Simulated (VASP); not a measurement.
# GeSO in VASP: notebook, part 2 of 2

VASP 6.6.1.

## (4) Single point, LDA

This run uses another cell than the first one.

Input file INCAR:

```
  PREC = Accurate
  ENCUT = 520
  EDIFF = 1E-7
  ISMEAR = 0
  SIGMA = 0.01
  LREAL = F
  LASPH = T
  NELM = 100
  ALGO = Normal
  ISIF = 2
  LWAVE = F
  LCHARG = F
  LDIPOL = T
  IDIPOL = 3
  DIPOL = 0.5 0.5 0.314
  NBANDS = 20
```

Input file KPOINTS:

```
Automatic mesh
0
Gamma
  12 12 1
```

Input file POSCAR:

```
GeSO
1.0
    3.1581354640      0.0000000000      0.0000000000
   -1.5790677320      2.7350255404      0.0000000000
    0.0000000000      0.0000000000     28.6526853976
Ge O S
1 1 1
Direct
    0.0000000000      0.0000000000      0.3200238476
    0.3333333333      0.6666666667      0.3516694159
    0.6666666667      0.3333333333      0.2706267887
```

Potentials or basis: VASP PAW LDA potentials, release 64 (Ge_d, O, S).

Started as:

```
cat potpaw_LDA.64/Ge_d/POTCAR potpaw_LDA.64/O/POTCAR potpaw_LDA.64/S/POTCAR > POTCAR
mpirun -np 1 vasp_std > vasp.out
```

OUTCAR:

```text
PREC = Accurate
   ENCUT = 520
   EDIFF = 1E-7
   ISMEAR = 0
   LREAL = F
   LASPH = T
   NELM = 100
   ISIF = 2

 ion  position               nearest neighbor table
   1  0.000  0.000  0.320-   2 2.04   2 2.04   2 2.04   3 2.31   3 2.31   3 2.31
   2  0.333  0.667  0.352-   1 2.04   1 2.04   1 2.04
   3  0.667  0.333  0.271-   1 2.31   1 2.31   1 2.31

  LATTYP: Found a hexagonal cell.
 ALAT       =     3.1581354640
 C/A-ratio  =     9.0726587647

  Lattice vectors:

 A1 = (   3.1581354640,   0.0000000000,   0.0000000000)
 A2 = (  -1.5790677320,   2.7350255404,   0.0000000000)
 A3 = (   0.0000000000,   0.0000000000,  28.6526853976)

Analysis of symmetry for initial positions (statically):
=====================================================================
 Subroutine PRICEL returns:
 Original cell was already a primitive cell.

 Routine SETGRP: Setting up the symmetry group for a
 hexagonal supercell.

 Subroutine GETGRP returns: Found  6 space group operations
 (whereof  6 operations were pure point group operations)
 out of a pool of 24 trial point group operations.

The static configuration has the point symmetry C_3v.

Analysis of symmetry for dynamics (positions and initial velocities):
=====================================================================
 Subroutine PRICEL returns:
 Original cell was already a primitive cell.

 Routine SETGRP: Setting up the symmetry group for a
 hexagonal supercell.

 Subroutine GETGRP returns: Found  6 space group operations
 (whereof  6 operations were pure point group operations)
 out of a pool of 24 trial point group operations.

The dynamic configuration has the point symmetry C_3v.

 Subroutine INISYM returns: Found  6 space group operations
 (whereof  6 operations are pure point group operations),
 and found     1 'primitive' translations

----------------------------------------------------------------------------------------

                                     Primitive cell

  volume of cell :     247.4899

  direct lattice vectors                    reciprocal lattice vectors
     3.158135464  0.000000000  0.000000000     0.316642529  0.182813649  0.000000000
    -1.579067732  2.735025540  0.000000000     0.000000000  0.365627299  0.000000000
     0.000000000  0.000000000 28.652685398     0.000000000  0.000000000  0.034900743

  length of vectors
     3.158135464  3.158135464 28.652685398     0.365627299  0.365627299  0.034900743

  position of ions in fractional coordinates (direct lattice)
     0.000000000  0.000000000  0.320023848
     0.333333333  0.666666667  0.351669416
     0.666666667  0.333333333  0.270626789

  ion indices of the primitive-cell ions
   primitive index   ion index
                 1           1
                 2           2
                 3           3

----------------------------------------------------------------------------------------

 KPOINTS: Automatic mesh

Automatic generation of k-mesh.
 Grid dimensions read from file:
 generate k-points for:   12   12    1

 Generating k-lattice:

  Cartesian coordinates                     Fractional coordinates (reciprocal lattice)
     0.026386877  0.015234471  0.000000000     0.083333333  0.000000000  0.000000000
     0.000000000  0.030468942  0.000000000     0.000000000  0.083333333  0.000000000
     0.000000000  0.000000000  0.034900743     0.000000000  0.000000000  1.000000000

  Length of vectors
     0.030468942  0.030468942  0.034900743

  Shift w.r.t. Gamma in fractional coordinates (k-lattice)
     0.000000000  0.000000000  0.000000000

 Subroutine IBZKPT returns following result:
 ===========================================

 Found     19 irreducible k-points:

 Following reciprocal coordinates:
            Coordinates               Weight
  0.000000  0.000000  0.000000      1.000000
  0.083333  0.000000  0.000000      6.000000
  0.166667  0.000000  0.000000      6.000000
  0.250000  0.000000  0.000000      6.000000
  0.333333  0.000000  0.000000      6.000000
  0.416667  0.000000  0.000000      6.000000
[... 11 lines left out ...]
  0.333333  0.250000  0.000000     12.000000
  0.333333  0.333333  0.000000      2.000000
   k-points           NKPTS =     19   k-points in BZ     NKDIM =     19   number of bands    NBANDS=     20
   number of dos      NEDOS =    301   number of ions     NIONS =      3
   total plane-waves  NPLWV = 124416
   dimension x,y,z NGX =    24 NGY =   24 NGZ =  216
   dimension x,y,z NGXF=    48 NGYF=   48 NGZF=  432
   ions per type =               1   1   1
   NGX,Y,Z   is equivalent  to a cutoff of  12.63, 12.63, 12.53 a.u.
   NGXF,Y,Z  is equivalent  to a cutoff of  25.27, 25.27, 25.07 a.u.
 SYSTEM =  unknown system
   PREC   = accura    normal or accurate (medium, high low for compatibility)
   ISTART =      0    job   : 0-new  1-cont  2-samecut
   ICHARG =      2    charge: 1-file 2-atom 10-const
   ISPIN  =      1    spin polarized calculation?
   LNONCOLLINEAR =      F non collinear calculations
   LSORBIT =      F    spin-orbit coupling
   LASPH  =      T    aspherical Exc in radial PAW
   ENCUT  =  520.0 eV  38.22 Ry    6.18 a.u.   5.87  5.87 53.28*2*pi/ulx,y,z
   NELM   =    100;   NELMIN=  2; NELMDL= -5     # of ELM steps
   EDIFF  = 0.1E-06   stopping-criterion for ELM
   LREAL  =      F    real-space projection
   EDIFFG = 0.1E-05   stopping-criterion for IOM
   NSW    =      0    number of steps for IOM
   IBRION =     -1    ionic relax: 0-MD 1-quasi-New 2-CG
   NFREE  =      0    steps in history (QN), initial steepest desc. (CG)
   ISIF   =      2    stress and relaxation
   ISYM   =      2    0-nonsym 1-usesym 2-fastsym
   POTIM  = 0.5000    time-step for ionic-motion
   TEBEG  =    0.0;   TEEND  =   0.0 temperature during run
   PSTRESS=    0.0 pullay stress
   NELECT =      26.0000    total number of electrons
   NUPDOWN=      -1.0000    fix difference up-down
   EMIN   =  10.00;   EMAX   =-10.00  energy-range for DOS
   EFERMI =   0.00;   METHOD = LEGACY
   ISMEAR =     0;   SIGMA  =   0.01  broadening in eV -4-tet -1-fermi 0-gaus
   EFERMI_NEDOS =   21; number of points for ismear=-14 and -15
   IALGO  =     38    algorithm
   IMIX   =      4    mixing-type and parameters
     AMIX     =   0.40;   BMIX     =  1.00
     AMIX_MAG =   1.60;   BMIX_MAG =  1.00
  volume/ion in A,a.u.               =      82.50       556.71
  Fermi-wavevector in a.u.,A,eV,Ry     =   0.772467  1.459752  8.118675  0.596706
  Thomas-Fermi vector in A             =   1.874105
   LORBIT       =      0    0 simple, 1 ext, 2 COOP (PROOUT), +10 PAW based schemes
   GGA     = CA    functional components
   LHFCALC =     F    Hartree Fock is set to
   AEXX    =    0.0000 exact exchange contribution
   IVDW    =     0    specifies the selected vdW correction
   LEPSILON=     F    determine dielectric tensor
   LRPA    =     F    only Hartree local field effects (RPA)
 non-spin polarized calculation
 Gauss-broadening in eV      SIGMA  =   0.01
  energy-cutoff  :      520.00
  volume of cell :      247.49
 maximum number of plane-waves:      6708
 NGX is ok and might be reduce to    24
   NGX = 11   NGY = 11   NGZ =107

 number of electron      26.0000002 magnetization

 dipolmoment           0.000000      0.000000      0.042400 electrons x Angstroem

 Free energy of the ion-electron system (eV)
  ---------------------------------------------------
  ext. energy  EPLUGINS =         0.00000000
  ---------------------------------------------------
  free energy    TOTEN  =       -17.44332101 eV

  energy without entropy =      -17.44332101  energy(sigma->0) =      -17.44332101

 E-fermi :  -4.2081     XC(G=0):  -2.2907

 val. band max:       -4.2626232142   @ k =   0.0000   0.0000   0.0000
 cond. band min:      -3.7187201895   @ k =   0.0000   0.0000   0.0000
 fundamental gap:      0.5439030247
 Fermi energy:        -4.2081296069

 k-point     1 :       0.0000    0.0000    0.0000
  band No.  band energies     occupation
      1     -29.5654      2.00000
      2     -29.5644      2.00000
      3     -29.5644      2.00000
      4     -29.5114      2.00000
      5     -29.5114      2.00000
      6     -23.7253      2.00000
[... 12 lines left out ...]
     19       1.8468      0.00000
[... 398 lines left out ...]
      4     -29.5071      2.00000
      5     -29.5026      2.00000
      6     -22.2273      2.00000
[... 12 lines left out ...]
     19       6.6238      0.00000
     20       6.7596      0.00000

------------------------ aborting loop because EDIFF is reached ----------------------------------------

 vacuum level on the upper side and lower side of the slab       (xc-potential included)         0.427        -0.446

  FORCE on cell =-STRESS in cart. coord.  units (eV):
  Direction    XX          YY          ZZ          XY          YZ          ZX
  --------------------------------------------------------------------------------------
  -------------------------------------------------------------------------------------
  Total       -0.8323374     -0.8323374     -0.2372675      0.0000000     -0.0000000      0.0000000
  in kB       -5.3883091     -5.3883091     -1.5360008      0.0000000     -0.0000000      0.0000000
  external PRESSURE =      -4.1042064 kB  Pullay stress =       0.0000000 kB

 VOLUME and BASIS-vectors are now :
 -----------------------------------------------------------------------------
  energy-cutoff  :      520.00
  volume of cell :      247.49
      direct lattice vectors                 reciprocal lattice vectors
     3.158135464  0.000000000  0.000000000     0.316642529  0.182813649  0.000000000
    -1.579067732  2.735025540  0.000000000     0.000000000  0.365627299  0.000000000
     0.000000000  0.000000000 28.652685398     0.000000000  0.000000000  0.034900743

 POSITION                                       TOTAL-FORCE (eV/Angst)
 -----------------------------------------------------------------------------------
      0.00000      0.00000      9.16954        -0.000000     -0.000000      0.029361
     -0.00000      1.82335     10.07627         0.000000      0.000000     -0.103811
      1.57907      0.91168      7.75418         0.000000      0.000000      0.074450
 -----------------------------------------------------------------------------------
    total drift:                               -0.000000      0.000000      0.001498

  FREE ENERGIE OF THE ION-ELECTRON SYSTEM (eV)
  ---------------------------------------------------
  free  energy   TOTEN  =       -17.4433210055 eV

  energy  without entropy=      -17.4433210055  energy(sigma->0) =      -17.44332101

 vacuum level on the upper side and lower side of the slab         2.462         1.565
```

It took 2.3 min on 1 thread of Intel Xeon Platinum 8259CL at 2.50GHz (Skylake/Cascade Lake), shared host; peak memory 0.32 GiB.

Results:

```
Free energy            : -17.4433 eV
Largest force          : 0.104 eV/Å
Band gap on the k mesh : 0.54 eV
```

Forces in eV/Å, atoms in the order of the input:
```
Ge   0.000  0.000  0.029
O    0.000  0.000 -0.104
S    0.000  0.000  0.074
```

Caveat: semilocal functionals underestimate gaps, and a narrow one can read as zero.

## (5) Single point, PBEsol

This run uses another cell than the first one.

Input file INCAR:

```
SYSTEM = GeSO
PREC     = Accurate       ! precision mode
ENCUT    = 520            ! plane-wave cutoff, eV
EDIFF    = 1E-6           ! SCF threshold, eV
ISMEAR   = -1             ! smearing method
SIGMA    = 0.02           ! smearing width, eV
LREAL    = .FALSE.        ! projectors in reciprocal space
LASPH    = .TRUE.         ! aspherical terms in the spheres
NELM     = 60             ! most SCF steps
ALGO     = Normal         ! electronic algorithm
ISIF     = 2              ! what is computed and relaxed
LWAVE    = .FALSE.        ! write WAVECAR
LCHARG   = .TRUE.         ! write CHGCAR
LDIPOL   = .TRUE.       
IDIPOL   = 3            
DIPOL    = 0.5 0.5 0.314
GGA      = PS             ! functional
LELF     = .TRUE.         ! ELF
LVHAR    = .TRUE.       
LVACPOTAV= .TRUE.       
NBANDS   = 20             ! bands
```

Input file KPOINTS:

```
Automatic mesh
0
G
  12 12 1
  0 0 0
```

Input file POSCAR:

```
GeSO
1.0
    3.1498753087      0.0000000000      0.0000000000
   -1.5749376543      2.7278720361      0.0000000000
    0.0000000000      0.0000000000     28.6526853976
Ge O S
1 1 1
Direct
    0.0000000000      0.0000000000      0.3200078465
    0.3333333333      0.6666666667      0.3521662365
    0.6666666667      0.3333333333      0.2701459692
```

Potentials or basis: VASP PAW PBE potentials, release 64 (Ge_d, O, S).

Started as:

```
cat potpaw_PBE.64/Ge_d/POTCAR potpaw_PBE.64/O/POTCAR potpaw_PBE.64/S/POTCAR > POTCAR
mpirun -np 1 vasp_std > vasp.out
```

OUTCAR:

```text
SYSTEM = GeSO
   PREC = Accurate
   ENCUT = 520
   EDIFF = 1E-6
   ISMEAR = -1
   LREAL = .FALSE.
   LASPH = .TRUE.
   NELM = 60
   ISIF = 2
   GGA = PS

 ion  position               nearest neighbor table
   1  0.000  0.000  0.320-   2 2.04   2 2.04   2 2.04   3 2.31   3 2.31   3 2.31
   2  0.333  0.667  0.352-   1 2.04   1 2.04   1 2.04
   3  0.667  0.333  0.270-   1 2.31   1 2.31   1 2.31

  LATTYP: Found a hexagonal cell.
 ALAT       =     3.1498753087
 C/A-ratio  =     9.0964506812

  Lattice vectors:

 A1 = (   3.1498753087,   0.0000000000,   0.0000000000)
 A2 = (  -1.5749376543,   2.7278720361,   0.0000000000)
 A3 = (   0.0000000000,   0.0000000000,  28.6526853976)

Analysis of symmetry for initial positions (statically):
=====================================================================
 Subroutine PRICEL returns:
 Original cell was already a primitive cell.

 Routine SETGRP: Setting up the symmetry group for a
 hexagonal supercell.

 Subroutine GETGRP returns: Found  6 space group operations
 (whereof  6 operations were pure point group operations)
 out of a pool of 24 trial point group operations.

The static configuration has the point symmetry C_3v.

[... 157 lines left out ...]

 E-fermi :  -3.6907     XC(G=0):  -2.2542

 val. band max:       -3.9593485724   @ k =   0.0000   0.0000   0.0000
 cond. band min:      -3.4360859819   @ k =   0.0000   0.0000   0.0000
 fundamental gap:      0.5232625905
 Fermi energy:        -3.6906686354

 k-point     1 :       0.0000    0.0000    0.0000
  band No.  band energies     occupation
      1     -29.1630      2.00000
      2     -29.1604      2.00000
      3     -29.1604      2.00000
      4     -29.1078      2.00000
      5     -29.1078      2.00000
      6     -23.6689      2.00000
[... 426 lines left out ...]
     19       7.0531      0.00000
     20       7.0695      0.00000

------------------------ aborting loop because EDIFF is reached ----------------------------------------

  FORCE on cell =-STRESS in cart. coord.  units (eV):
  Direction    XX          YY          ZZ          XY          YZ          ZX
  --------------------------------------------------------------------------------------
  -------------------------------------------------------------------------------------
  Total        0.0069599      0.0069599     -0.0412706      0.0000000      0.0000000      0.0000000
  in kB        0.0452933      0.0452933     -0.2685768      0.0000000      0.0000000      0.0000000
  external PRESSURE =      -0.0593301 kB  Pullay stress =       0.0000000 kB

 VOLUME and BASIS-vectors are now :
 -----------------------------------------------------------------------------
  energy-cutoff  :      520.00
  volume of cell :      246.20
      direct lattice vectors                 reciprocal lattice vectors
     3.149875309  0.000000000  0.000000000     0.317472884  0.183293055  0.000000000
    -1.574937654  2.727872036  0.000000000     0.000000000  0.366586111  0.000000000
     0.000000000  0.000000000 28.652685398     0.000000000  0.000000000  0.034900743

 POSITION                                       TOTAL-FORCE (eV/Angst)
 -----------------------------------------------------------------------------------
      0.00000      0.00000      9.16908         0.000000     -0.000000     -0.039127
     -0.00000      1.81858     10.09051        -0.000000      0.000000      0.024297
      1.57494      0.90929      7.74041         0.000000      0.000000      0.014830
 -----------------------------------------------------------------------------------
    total drift:                               -0.000000     -0.000000      0.003400

  FREE ENERGIE OF THE ION-ELECTRON SYSTEM (eV)
  ---------------------------------------------------
  free  energy   TOTEN  =       -16.5184953313 eV

  energy  without entropy=      -16.5184953081  energy(sigma->0) =      -16.51849532

 vacuum level on the upper side and lower side of the slab         2.436         1.605
```

stdout:

```text
POSCAR found type information on POSCAR GeO S
 POSCAR found :  3 types and       3 ions
 scaLAPACK will be used
 -----------------------------------------------------------------------------
[... 23 lines left out ...]
|     Did not find any points to average over, which means that no vacuum     |
|     field-free region was found. Please increase the size of  your cell     |
|     in the dimension of the dipole correction to obtain accurate            |
|     workfunction values.                                                    |
|                                                                             |
 -----------------------------------------------------------------------------
```

Wall time 2.6 min (1 thread of Intel Xeon Platinum 8259CL at 2.50GHz (Skylake/Cascade Lake), shared host); peak memory 0.38 GiB.

What came out:

```
Free energy            : -16.5185 eV
Largest force          : 0.039 eV/Å
Band gap on the k mesh : 0.52 eV
```

Forces in eV/Å, atoms in the order of the input:
```
Ge   0.000  0.000 -0.039
O    0.000  0.000  0.024
S    0.000  0.000  0.015
```

Levels at points of the mesh, in eV from the valence-band top:
```tsv
k point	band 9	band 10	band 11	band 12	band 13	band 14	band 15	band 16	band 17	band 18
(0.00, 0.00, 0.00)	-3.49	-3.49	-2.28	0.00	0.00	0.52	5.03	5.35	5.81	6.14
(0.50, 0.00, 0.00)	-6.71	-4.79	-3.46	-1.91	-1.17	0.80	4.90	6.36	7.13	7.70
```

Caveat: semilocal functionals underestimate gaps, and a narrow one can read as zero; the PAW data sets were made with another functional, which shifts forces and pressure a little.

## (6) Overview

| level | potentials or basis | cell | smearing | gap on the mesh (eV) | largest force (eV/Å) |
| --- | --- | --- | --- | --- | --- |
| LDA | VASP PAW LDA potentials, release 64 (Ge_d, O, S) | a = 3.124, b = 3.124, c = 28.653 Å, angles 90.0, 90.0, 120.0°, 3 atoms, atomic positions A | fermi-dirac 0.02 eV | 0.46 | 0.06 |
| PBE | VASP PAW PBE potentials, release 64 (Ge_d, O, S) | a = 3.158, b = 3.158, c = 28.653 Å, angles 90.0, 90.0, 120.0°, 3 atoms, atomic positions B | fermi-dirac 0.02 eV | 0.66 | 0.46 |
| LDA | VASP PAW LDA potentials, release 64 (Ge_d, O, S) | a = 3.158, b = 3.158, c = 28.653 Å, angles 90.0, 90.0, 120.0°, 3 atoms, atomic positions B | gaussian 0.01 eV | 0.54 | 0.10 |
| PBEsol | VASP PAW PBE potentials, release 64 (Ge_d, O, S) | a = 3.150, b = 3.150, c = 28.653 Å, angles 90.0, 90.0, 120.0°, 3 atoms, atomic positions C | fermi-dirac 0.02 eV | 0.52 | 0.04 |

Alike in all rows: task single point; no spin polarisation; k mesh 12 × 12 × 1; cutoff (eV) 520.

Caveats: semilocal functionals underestimate gaps, and a narrow one can read as zero; the PAW data sets were made with another functional, which shifts forces and pressure a little (at least some runs).

Total energies depend on the potentials used, so only differences within one code and one set of settings carry meaning.
